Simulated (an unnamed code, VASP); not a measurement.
## Two plane-wave programs on TaS2

Contents of INCAR:

```
SYSTEM = TaS2
ALGO = Normal
DIPOL = 0.5 0.5 0.622
EDIFF = 1E-6
ENCUT = 400
GGA = PS
GGA_COMPAT = .FALSE.
IDIPOL = 3
ISIF = 2
ISMEAR = 0
IVDW = 12
LASPH = .TRUE.
LCHARG = .TRUE.
LDIPOL = .TRUE.
LELF = .TRUE.
LREAL = .FALSE.
LVACPOTAV = .TRUE.
LVHAR = .TRUE.
LWAVE = .FALSE.
NBANDS = 18
NELM = 120
NELMDL = -8
PREC = Accurate
SIGMA = 0.04
```

Contents of KPOINTS:

```
k-points
0
G
  12 12 1
  0 0 0
```

The input POSCAR:

```
TaS2
1.0
    3.2573324181      0.0000000000      0.0000000000
   -1.6286662090      2.8209326226      0.0000000000
    0.0000000000      0.0000000000     24.6800000000
S Ta
2 1
Direct
    0.0000000000      0.0000000000      0.5588591677
    0.0000000000      0.0000000000      0.6858213099
    0.3333333333      0.6666666667      0.6219978652
```

Input for the unnamed code:

```yaml
crystal:
  lattice:
    - [3.2573324181, 0.0, 0.0]
    - [-1.628666209, 2.8209326226, 0.0]
    - [0.0, 0.0, 24.68]
  atoms:
    - { symbol: S, position: [0.0, 0.0, 0.5588591677] }
    - { symbol: Ta, position: [0.3333333333, 0.6666666667, 0.6219978652] }
    - { symbol: S, position: [0.0, 0.0, 0.6858213099] }
basis:
  ecutwfc: 420
kpoints:
  mp_grid: { grid: [12, 12, 1] }
hamiltonian:
  xc: pbesol
  dispersion: d3bj
  pseudopotentials: { kind: paw, paw: { folder: soft_1 } }
scf:
  occupations: { method: gaussian, width: 0.04 }
  n_extra_bands: 7
  max_iter: 160
output:
  forces: true
  eigenvalues: true
  write_density: true
  write_potential: true
  elf: true
  volumetric_format: npy
efield:
  axis: 3
  dipole_correction: true
```

Alike in both runs: task single point; functional PBEsol; dispersion D3(BJ); k mesh 12 × 12 × 1; occupations gaussian, width 0.04 eV; no spin polarisation.

```csv
,VASP,unnamed code
version,VASP 6.6.1,unnamed code
potentials or method,"VASP PAW PBE potentials, release 64 (S, Ta_pv), cutoff 400 eV","scalar-relativistic, plane waves, PAW"
valence electrons in the cell,23,25
```

VASP gave:

| Quantity | Value |
| --- | --- |
| gap on the k mesh at the Fermi level (eV) | none |
| rms of the force components (eV/Å) | 0.089 |

Q: Estimate the unnamed code's values.

A: gap on the k mesh at the Fermi level (eV): none; rms of the force components (eV/Å): 0.087.

VASP's potentials were made for PBE, not for PBEsol, and the unnamed code warns of the same on its side. A gap of «none» marks a metal or a gap that the smearing closes. VASP's potentials hold 23 valence electrons a cell and the unnamed code's 25, so a difference there can come from the potentials and not from the codes. The unnamed code's warnings: xc potential rough in thin density.

Neither program's run includes spin-orbit coupling.

How long it took:

- unnamed code: 7.3 s of wall time on 2 threads of an AMD EPYC 7R43 (Zen 3), started by `dft run input.yaml --threads 2 --pin off --max-ram 5120MiB --backend cpu --events-out ev --progress --plain --runs-dir out`.

Each time is that of a single run on a shared host, so it is rough. A time includes anything else that the run computed. The unnamed code was a development build. These times show the scale of the cost.
